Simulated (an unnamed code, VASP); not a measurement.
Given: the input of a run of VASP 6.6.1 on BaTiO3.

INCAR

```
SYSTEM = BaTiO3
  PREC = Accurate
  ENCUT = 1340
  EDIFF = 1E-6
  ISMEAR = -1
  SIGMA = 0.05
  LREAL = .False.
  LASPH = .True.
  NELM = 120
  ALGO = Normal
  ISIF = 2
  LWAVE = .False.
  LCHARG = .False.
  GGA = PE
  NBANDS = 28
  GGA_COMPAT = .False.
```

Contents of KPOINTS:

```
regular mesh
0
Gamma
  3 3 3
  0 0 0
```

The input POSCAR:

```
BaTiO3
1.0
    2.8276681600      1.6325549700      2.3177316100
   -2.8276681600      1.6325549700      2.3177316100
    0.0000000000     -3.2651099400      2.3177316100
Ba Ti O
1 1 3
Direct
    0.0334731600      0.9884685300      0.0018377600
    0.5061032600      0.5274847800      0.5372321600
    0.4862471500      0.4971470800      0.9711514600
    0.4740898700      0.9864150100      0.4720123700
    0.9787865600      0.4791845900      0.4964662400
```

Potentials or basis: VASP PAW PBE potentials, release 64 (Ba_sv, Ti_sv, O_h).

Command:

```bash
$ cat potpaw_PBE.64/Ba_sv/POTCAR potpaw_PBE.64/Ti_sv/POTCAR potpaw_PBE.64/O_h/POTCAR > POTCAR
$ mpirun -np 1 vasp_std > vasp.out
```

Q: Translate it to the unnamed code. Potentials there: unnamed-code PAW.

A: As run (the cutoff follows the program's own potentials):

File input.yaml:

```yaml
crystal:
  lattice:
    - [2.82766816, 1.63255497, 2.31773161]
    - [-2.82766816, 1.63255497, 2.31773161]
    - [0.0, -3.26510994, 2.31773161]
  atoms:
    - { symbol: Ba, position: [0.03347316, 0.98846853, 0.00183776] }
    - { symbol: Ti, position: [0.50610326, 0.52748478, 0.53723216] }
    - { symbol: O, position: [0.48624715, 0.49714708, 0.97115146] }
    - { symbol: O, position: [0.47408987, 0.98641501, 0.47201237] }
    - { symbol: O, position: [0.97878656, 0.47918459, 0.49646624] }
hamiltonian:
  xc: pbe
  pseudopotentials: { kind: paw }
kpoints:
  mp_grid: { grid: [3, 3, 3] }
scf:
  occupations: { method: fermi_dirac, width: 0.05 }
output:
  forces: true
  stress: true
  eigenvalues: true
```

Potentials or basis: unnamed-code PAW.

Launch:

```sh
$ dft run input.yaml --threads 2 --pin off --max-ram 5632MiB --backend cpu --events-out ev --progress --plain --runs-dir out
```

Both were run:

|  | VASP | unnamed code | unnamed code less VASP |
| --- | --- | --- | --- |
| gap on the k mesh at the Fermi level (eV) | 2.99 | 3.01 | +0.012 |
| least direct gap on the mesh (eV) | 3.31 | 3.33 | +0.015 |
| pressure (GPa) | 11.2 | 9.5 | -1.75 |
| traceless stress, the component that is largest in VASP (GPa) | -4.84 | -4.64 | +0.200 |
| rms of the force components (eV/Å) | 0.783 | 0.745 | -0.0382 |

Atom by atom the forces differ by 0.053 eV/Å (rms over components).

The k mesh is coarse, so the values compare programs but aren't converged. Spin-orbit coupling is off throughout. Noted on the unnamed code's run: odd divisions of the mesh miss points on the zone boundary, where band edges often lie, so the gap on the mesh can be too wide.

How long it took:

- unnamed code: 1.6 s of wall time on 2 threads of an Arm Neoverse V1, started by `dft run input.yaml --threads 2 --pin off --max-ram 5632MiB --backend cpu --events-out ev --progress --plain --runs-dir out`.

Each time is that of a single run on a shared host, so it is rough. A run may also have computed things that aren't shown. The unnamed code was a development build. These times show the scale of the cost.
